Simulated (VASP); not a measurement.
# HoMoN2 (P6_3/mmc) in VASP: single point with PBE

Aim: the single point of HoMoN2 with PBE.

Program: VASP 6.6.1. These are calculated values, not measurements. Logs are shortened: lines on timing, memory, paths and dates and some standing lists are left out, and cuts for length are marked.

## Step 1: The cell of the first run

The structure is hexagonal, space group P6_3/mmc (No. 194). The conventional cell has a = 2.987 Å, b = 2.987 Å, c = 12.148 Å, α = 90.00°, β = 90.00°, γ = 120.00°. Within 3.2 Å of Ho (site symmetry -3m) lie 6 N at 2.46 Å and 6 Ho at 2.99 Å and 2 Mo at 3.04 Å. Within 2.8 Å of Mo (site symmetry -6m2) lie 6 N at 2.15 Å. Within 2.8 Å of N (site symmetry 3m) lie 3 Mo at 2.15 Å and 3 Ho at 2.46 Å and 1 N at 2.58 Å.

The cell was generated, and may not be a known phase.

## Step 2: Single point, PBE, collinear spin

INCAR

```
PREC = Accurate
ENCUT = 600
EDIFF = 1E-6
ISMEAR = 0
SIGMA = 0.15
LREAL = F
LASPH = T
NELM = 200
ALGO = Normal
ISIF = 2
LWAVE = F
LCHARG = F
ISPIN = 2
MAGMOM = 0 0 1 1 0 0 0 0
LORBIT = 11
LMAXMIX = 6
GGA = PE
NBANDS = 47
GGA_COMPAT = F
```

KPOINTS

```
Automatic mesh
0
Gamma
  4 4 1
```

POSCAR

```
HoMoN2
1.0
    2.9873900281      0.0000000027      0.0000000000
   -1.4936950164      2.5871556539      0.0000000000
    0.0000000000      0.0000000000     12.1476082430
Ho Mo N
2 2 4
Direct
    0.0000000000      0.0000000000      0.0000000000
    0.0000000000      0.0000000000      0.5000000000
    0.0000000000      0.0000000000      0.2500000000
    0.0000000000      0.0000000000      0.7500000000
    0.3333333333      0.6666666667      0.1439522983
    0.3333333333      0.6666666667      0.3560477017
    0.6666666667      0.3333333333      0.6439522983
    0.6666666667      0.3333333333      0.8560477017
```

Potentials or basis: VASP PAW PBE potentials, release 64 (Ho_3, Mo_sv, N), 4f in core.

Launch:

```bash
cat potpaw_PBE.64/Ho_3/POTCAR potpaw_PBE.64/Mo_sv/POTCAR potpaw_PBE.64/N/POTCAR > POTCAR
mpirun -np 1 vasp_std > vasp.out
```

OUTCAR:

```text
PREC = Accurate
   ENCUT = 600
   EDIFF = 1E-6
   ISMEAR = 0
   LREAL = F
   LASPH = T
   NELM = 200
   ISIF = 2
   ISPIN = 2
   LORBIT = 11
   GGA = PE

 ion  position               nearest neighbor table
   1  0.000  0.000  0.000-   5 2.46   8 2.46   5 2.46   8 2.46   8 2.46   5 2.46   3 3.04   4 3.04

   2  0.000  0.000  0.500-   6 2.46   7 2.46   6 2.46   7 2.46   7 2.46   6 2.46   3 3.04   4 3.04

   3  0.000  0.000  0.250-   5 2.15   6 2.15   5 2.15   6 2.15   5 2.15   6 2.15   1 3.04   2 3.04

   4  0.000  0.000  0.750-   7 2.15   8 2.15   7 2.15   8 2.15   7 2.15   8 2.15   1 3.04   2 3.04

   5  0.333  0.667  0.144-   3 2.15   3 2.15   3 2.15   1 2.46   1 2.46   1 2.46
   6  0.333  0.667  0.356-   3 2.15   3 2.15   3 2.15   2 2.46   2 2.46   2 2.46
   7  0.667  0.333  0.644-   4 2.15   4 2.15   4 2.15   2 2.46   2 2.46   2 2.46
   8  0.667  0.333  0.856-   4 2.15   4 2.15   4 2.15   1 2.46   1 2.46   1 2.46

  LATTYP: Found a hexagonal cell.
 ALAT       =     2.9873900281
 C/A-ratio  =     4.0662947016

  Lattice vectors:

 A1 = (   2.9873900281,   0.0000000027,   0.0000000000)
 A2 = (  -1.4936950164,   2.5871556539,   0.0000000000)
 A3 = (   0.0000000000,   0.0000000000,  12.1476082430)

Analysis of symmetry for initial positions (statically):
=====================================================================
 Subroutine PRICEL returns:
 Original cell was already a primitive cell.

 Routine SETGRP: Setting up the symmetry group for a
 hexagonal supercell.

 Subroutine GETGRP returns: Found 24 space group operations
 (whereof 12 operations were pure point group operations)
 out of a pool of 24 trial point group operations.

The static configuration has the point symmetry D_3d.
 The point group associated with its full space group is D_6h.

Analysis of symmetry for dynamics (positions and initial velocities):
=====================================================================
 Subroutine PRICEL returns:
 Original cell was already a primitive cell.

 Routine SETGRP: Setting up the symmetry group for a
 hexagonal supercell.

 Subroutine GETGRP returns: Found 24 space group operations
 (whereof 12 operations were pure point group operations)
 out of a pool of 24 trial point group operations.

The dynamic configuration has the point symmetry D_3d.
 The point group associated with its full space group is D_6h.

Analysis of structural, dynamic, and magnetic symmetry:
=====================================================================
 Subroutine PRICEL returns:
 Original cell was already a primitive cell.

 Routine SETGRP: Setting up the symmetry group for a
 hexagonal supercell.

 Subroutine GETGRP returns: Found 24 space group operations
 (whereof 12 operations were pure point group operations)
 out of a pool of 24 trial point group operations.

The overall configuration has the point symmetry D_3d.
 The point group associated with its full space group is D_6h.

 Subroutine INISYM returns: Found 24 space group operations
 (whereof 12 operations are pure point group operations),
 and found     1 'primitive' translations

----------------------------------------------------------------------------------------

                                     Primitive cell

  volume of cell :      93.8870

  direct lattice vectors                    reciprocal lattice vectors
     2.987390028  0.000000003  0.000000000     0.334740355  0.193262435  0.000000000
    -1.493695016  2.587155654  0.000000000    -0.000000000  0.386524869  0.000000000
     0.000000000  0.000000000 12.147608243     0.000000000  0.000000000  0.082320732

  length of vectors
     2.987390028  2.987390028 12.147608243     0.386524869  0.386524869  0.082320732

  position of ions in fractional coordinates (direct lattice)
     0.000000000  0.000000000  0.000000000
     0.000000000  0.000000000  0.500000000
     0.000000000  0.000000000  0.250000000
     0.000000000  0.000000000  0.750000000
     0.333333333  0.666666667  0.143952298
     0.333333333  0.666666667  0.356047702
     0.666666667  0.333333333  0.643952298
     0.666666667  0.333333333  0.856047702
[... 46 lines left out ...]
   total plane-waves  NPLWV =  56448
   dimension x,y,z NGX =    24 NGY =   24 NGZ =   98
   dimension x,y,z NGXF=    48 NGYF=   48 NGZF=  196
   ions per type =               2   2   4
   NGX,Y,Z   is equivalent  to a cutoff of  13.36, 13.36, 13.41 a.u.
   NGXF,Y,Z  is equivalent  to a cutoff of  26.71, 26.71, 26.82 a.u.
 SYSTEM =  unknown system
   PREC   = accura    normal or accurate (medium, high low for compatibility)
   ISTART =      0    job   : 0-new  1-cont  2-samecut
   ICHARG =      2    charge: 1-file 2-atom 10-const
   ISPIN  =      2    spin polarized calculation?
   LNONCOLLINEAR =      F non collinear calculations
   LSORBIT =      F    spin-orbit coupling
   LASPH  =      T    aspherical Exc in radial PAW
   ENCUT  =  600.0 eV  44.10 Ry    6.64 a.u.   5.97  5.97 24.26*2*pi/ulx,y,z
   NELM   =    200;   NELMIN=  2; NELMDL= -5     # of ELM steps
   EDIFF  = 0.1E-05   stopping-criterion for ELM
   LREAL  =      F    real-space projection
   EDIFFG = 0.1E-04   stopping-criterion for IOM
   NSW    =      0    number of steps for IOM
   IBRION =     -1    ionic relax: 0-MD 1-quasi-New 2-CG
   NFREE  =      0    steps in history (QN), initial steepest desc. (CG)
   ISIF   =      2    stress and relaxation
   ISYM   =      2    0-nonsym 1-usesym 2-fastsym
   POTIM  = 0.5000    time-step for ionic-motion
   TEBEG  =    0.0;   TEEND  =   0.0 temperature during run
   PSTRESS=    0.0 pullay stress
   NELECT =      66.0000    total number of electrons
   NUPDOWN=      -1.0000    fix difference up-down
   EMIN   =  10.00;   EMAX   =-10.00  energy-range for DOS
   EFERMI =   0.00;   METHOD = LEGACY
   ISMEAR =     0;   SIGMA  =   0.15  broadening in eV -4-tet -1-fermi 0-gaus
   EFERMI_NEDOS =   21; number of points for ismear=-14 and -15
   IALGO  =     38    algorithm
   IMIX   =      4    mixing-type and parameters
     AMIX     =   0.40;   BMIX     =  1.00
     AMIX_MAG =   1.60;   BMIX_MAG =  1.00
  volume/ion in A,a.u.               =      11.74        79.20
  Fermi-wavevector in a.u.,A,eV,Ry     =   1.455641  2.750763 28.829273  2.118892
  Thomas-Fermi vector in A             =   2.572652
   LORBIT       =     11    0 simple, 1 ext, 2 COOP (PROOUT), +10 PAW based schemes
   GGA     = PE    functional components
   LHFCALC =     F    Hartree Fock is set to
   AEXX    =    0.0000 exact exchange contribution
   IVDW    =     0    specifies the selected vdW correction
   LEPSILON=     F    determine dielectric tensor
   LRPA    =     F    only Hartree local field effects (RPA)
 spin polarized calculation
 Gauss-broadening in eV      SIGMA  =   0.15
  energy-cutoff  :      600.00
  volume of cell :       93.89
 maximum number of plane-waves:      3144
 NGX is ok and might be reduce to    24
   NGX = 11   NGY = 11   NGZ = 49

 number of electron      66.0000006 magnetization       0.0006255

 Free energy of the ion-electron system (eV)
  ---------------------------------------------------
  ext. energy  EPLUGINS =         0.00000000
  ---------------------------------------------------
  free energy    TOTEN  =       -70.91014219 eV

  energy without entropy =      -70.87988316  energy(sigma->0) =      -70.89501267

 E-fermi :   8.8056     XC(G=0): -12.7568

 val. band max:        8.7567518452   @ k =   0.2500   0.0000   0.0000
 cond. band min:       9.1919376225   @ k =   0.0000   0.0000   0.0000
 fundamental gap:      0.4351857774
 Fermi energy:         8.8055928581

 spin component 1

 k-point     1 :       0.0000    0.0000    0.0000
  band No.  band energies     occupation
      1     -53.2996      1.00000
      2     -53.2994      1.00000
      3     -27.4238      1.00000
      4     -27.4171      1.00000
      5     -27.0660      1.00000
      6     -27.0660      1.00000
[... 181 lines left out ...]
     44      13.4686      0.00000
     45      15.0401      0.00000
 Fermi energy:         8.8055928581

 spin component 2

 k-point     1 :       0.0000    0.0000    0.0000
  band No.  band energies     occupation
      1     -53.2996      1.00000
      2     -53.2994      1.00000
      3     -27.4237      1.00000
      4     -27.4170      1.00000
      5     -27.0660      1.00000
      6     -27.0660      1.00000
[... 181 lines left out ...]
     44      13.4687      0.00000
     45      15.0401      0.00000
 [bands above 45 left out]

------------------------ aborting loop because EDIFF is reached ----------------------------------------

  FORCE on cell =-STRESS in cart. coord.  units (eV):
  Direction    XX          YY          ZZ          XY          YZ          ZX
  --------------------------------------------------------------------------------------
  -------------------------------------------------------------------------------------
  Total        0.4398958      0.4398958      0.1947957     -0.0000000     -0.0000000     -0.0000000
  in kB        7.5068051      7.5068051      3.3241816     -0.0000000     -0.0000000     -0.0000000
  external PRESSURE =       6.1125973 kB  Pullay stress =       0.0000000 kB

 VOLUME and BASIS-vectors are now :
 -----------------------------------------------------------------------------
  energy-cutoff  :      600.00
  volume of cell :       93.89
      direct lattice vectors                 reciprocal lattice vectors
     2.987390028  0.000000003  0.000000000     0.334740355  0.193262435  0.000000000
    -1.493695016  2.587155654  0.000000000    -0.000000000  0.386524869  0.000000000
     0.000000000  0.000000000 12.147608243     0.000000000  0.000000000  0.082320732

 POSITION                                       TOTAL-FORCE (eV/Angst)
 -----------------------------------------------------------------------------------
      0.00000      0.00000      0.00000         0.000000      0.000000      0.000000
      0.00000      0.00000      6.07380         0.000000      0.000000      0.000000
      0.00000      0.00000      3.03690         0.000000      0.000000      0.000000
      0.00000      0.00000      9.11071         0.000000      0.000000      0.000000
     -0.00000      1.72477      1.74868         0.000000     -0.000000     -0.000538
     -0.00000      1.72477      4.32513         0.000000     -0.000000      0.000538
      1.49370      0.86239      7.82248        -0.000000      0.000000     -0.000538
      1.49370      0.86239     10.39893        -0.000000      0.000000      0.000538
 -----------------------------------------------------------------------------------
    total drift:                                0.000000     -0.000000      0.000000

  FREE ENERGIE OF THE ION-ELECTRON SYSTEM (eV)
  ---------------------------------------------------
  free  energy   TOTEN  =       -70.9101421910 eV

  energy  without entropy=      -70.8798831580  energy(sigma->0) =      -70.89501267

 total charge

# of ion       s       p       d       tot
------------------------------------------
    1        0.436   6.842   1.781   9.059
    2        0.436   6.842   1.781   9.059
    3        2.298   6.247   3.845  12.390
    4        2.298   6.247   3.845  12.390
    5        1.246   2.427   0.000   3.673
    6        1.246   2.427   0.000   3.673
    7        1.246   2.427   0.000   3.673
    8        1.246   2.427   0.000   3.673
--------------------------------------------------
tot         10.451  35.885  11.252  57.589

 magnetization (x)

# of ion       s       p       d       tot
------------------------------------------
    1        0.000   0.000   0.000   0.000
    2        0.000   0.000   0.000   0.000
    3        0.000   0.000   0.000   0.000
    4        0.000   0.000   0.000   0.000
    5        0.000  -0.000   0.000  -0.000
    6        0.000  -0.000   0.000  -0.000
    7        0.000  -0.000   0.000  -0.000
    8        0.000  -0.000   0.000  -0.000
--------------------------------------------------
tot          0.000  -0.000   0.000   0.000
```

It took 37 s on 1 thread of Intel Xeon 6975P-C (Granite Rapids), shared host; peak memory 0.29 GiB.

Results:

| Quantity | Value |
| --- | --- |
| Free energy | -70.9101 eV |
| Pressure | 0.6 GPa |
| Band gap on the k mesh | zero (filled and empty bands overlap) |
| Net moment | 0.00 μB per cell |
| Valence electrons inside the program's atomic spheres | Ho 9.06; Mo 12.39; N 3.67 |

Stress tensor (GPa, compression positive):
```
0.75 0.00 0.00
0.00 0.75 0.00
0.00 0.00 0.33
```

Levels at points of the mesh, in eV from the Fermi level:
Spin up:
```csv
k point,band 31,band 32,band 33,band 34,band 35,band 36
"(0.00, 0.00, 0.00)",-1.90,-0.16,0.39,0.99,0.99,1.32
"(0.50, 0.00, 0.00)",-2.47,-1.18,-0.94,-0.65,1.94,2.10
```
Spin down:
| k point | band 30 | band 31 | band 32 | band 33 | band 34 | band 35 | band 36 | band 37 |
| --- | --- | --- | --- | --- | --- | --- | --- | --- |
| (0.00, 0.00, 0.00) | -2.87 | -1.90 | -0.16 | 0.39 | 0.99 | 0.99 | 1.32 | 1.32 |
| (0.50, 0.00, 0.00) | -2.48 | -2.47 | -1.18 | -0.94 | -0.65 | 1.94 | 2.10 | 2.19 |

Caveat: the k points lie up to 0.61 Å⁻¹ apart, too coarse for converged energies and pressures of a metal; the magnetic or orbital state may not be the lowest; the moments typed at the start vanished in this run; spin-orbit coupling is left out, which moves the levels of the heavy elements; the 4f electrons are frozen in the core, so they carry no moment and show no levels. With open d or f shells a metallic result of PBE can be an artefact of self-interaction; +U or a hybrid may open a gap.

The gap in the log of VASP goes by the Fermi energy; the results here count the filled bands.